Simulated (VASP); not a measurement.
Runs of VASP 6.6.1 on Bi3F. The structure is that of space group Fm-3m (No. 225), or close to it. The cells are those of the table. 

```tsv
task	cell	k mesh	gap on the mesh (eV)	pressure (GPa)
single point	a = 5.312 Å, angles 60.0°, 4 atoms	4 × 4 × 4	none	(a)
relaxation of cell and atoms	relaxed from a = 5.499 Å, angles 60.0°, 4 atoms	4 × 4 × 4	none	0.0
single point	a = 5.312 Å, angles 60.0°, 4 atoms	10 × 10 × 10	none	-0.1
single point	a = 5.499 Å, angles 60.0°, 4 atoms	4 × 4 × 4	none	-4.7
```

Alike in all rows: level PBE; potentials or basis VASP PAW PBE potentials, release 64 (Bi_d, F); no spin polarisation; cutoff (eV) 600; smearing gaussian 0.1 eV.

Task: Fill in the values left out.

Result: (a) -0.2.

Caveats: some runs use coarse meshes; spin-orbit coupling is left out, which moves the levels of the heavy elements; the cell stands under tension (at least some runs).

A k mesh can miss the band edges, and the runs leave out spin-orbit coupling on Bi.

A gap of «none» marks levels without a gap at the run's occupations.

Wall-clock times with 4 atoms in the input: PBE single point (3 runs), 23 s to 1.8 min each; PBE cell relaxation, 1.8 min. They ran on one MPI rank of Intel Xeon 6975P-C (Granite Rapids). Launch command: `mpirun -np 1 vasp_std > vasp.out`. This isn't a like-for-like benchmark. The hosts were shared, so the times are rough.
